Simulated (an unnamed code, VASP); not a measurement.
# One calculation of Si8O15, two programs

```
CELL_PARAMETERS angstrom
0.00000 5.04620 4.49460
4.09700 0.00000 4.49460
4.09700 5.04620 0.00000
ATOMIC_POSITIONS crystal
Si 0.20059 0.05152 0.94948
Si 0.28619 0.44824 0.06282
Si 0.80208 0.94942 0.04713
Si 0.20771 0.04500 0.44809
Si 0.71647 0.54033 0.44804
Si 0.79945 0.95228 0.54826
Si 0.30005 0.45431 0.54788
Si 0.69899 0.54838 0.94908
O 0.39859 0.51904 0.21749
O 0.26570 0.15710 0.61155
O 0.36952 0.71373 0.51520
O 0.46723 0.11262 0.15192
O 0.09625 0.99323 0.28363
O 0.23154 0.34740 0.88434
O 0.13403 0.78803 0.98225
O 0.90581 0.01850 0.71064
O 0.77060 0.65131 0.11132
O 0.86522 0.21500 0.01634
O 0.96501 0.61536 0.64741
O 0.59412 0.48197 0.78968
O 0.73646 0.84635 0.38283
O 0.63628 0.28402 0.48188
O 0.53518 0.88595 0.84583
```

Alike in both runs: functional PBE; dispersion D3(BJ); k mesh 2 × 2 × 2; occupations gaussian, width 0.02 eV; no spin polarisation.

The unnamed code relaxed the structure, and its values are those at the end. VASP's run is a single point on that final structure, the one shown.

|  | VASP | unnamed code |
| --- | --- | --- |
| version | VASP 6.6.1 | unnamed code |
| potentials or method | VASP PAW PBE potentials, release 64 (Si, O) | scalar-relativistic, plane waves, PAW |
| plane-wave cutoff (eV) | 520 | 420 |
| valence electrons in the cell | 122 | 122 |

```tsv
	VASP	unnamed code	unnamed code less VASP
rms of the force components (eV/Å)	0.012	0.005	-0.0066
```

The k mesh is coarse, so the values compare programs but aren't converged.

How long it took:

|  | unnamed code | VASP |
| --- | --- | --- |
| wall time | 13 s | not given |
| run on | 1 thread | 1 core |
| processor | AMD EPYC 9R45 (Zen 5) | Intel Xeon Platinum 8259CL (Skylake/Cascade Lake) |
| launch command | `dft run input.yaml --threads 1 --pin off --max-ram 3072MiB --backend cpu --events-out ev --progress --plain --runs-dir out` | `mpirun -np 1 vasp_std > vasp.out` |

Each run was timed once on a shared host, so it is rough. The unnamed code's time covers its whole relaxation, of 6 steps. The unnamed code was a development build.
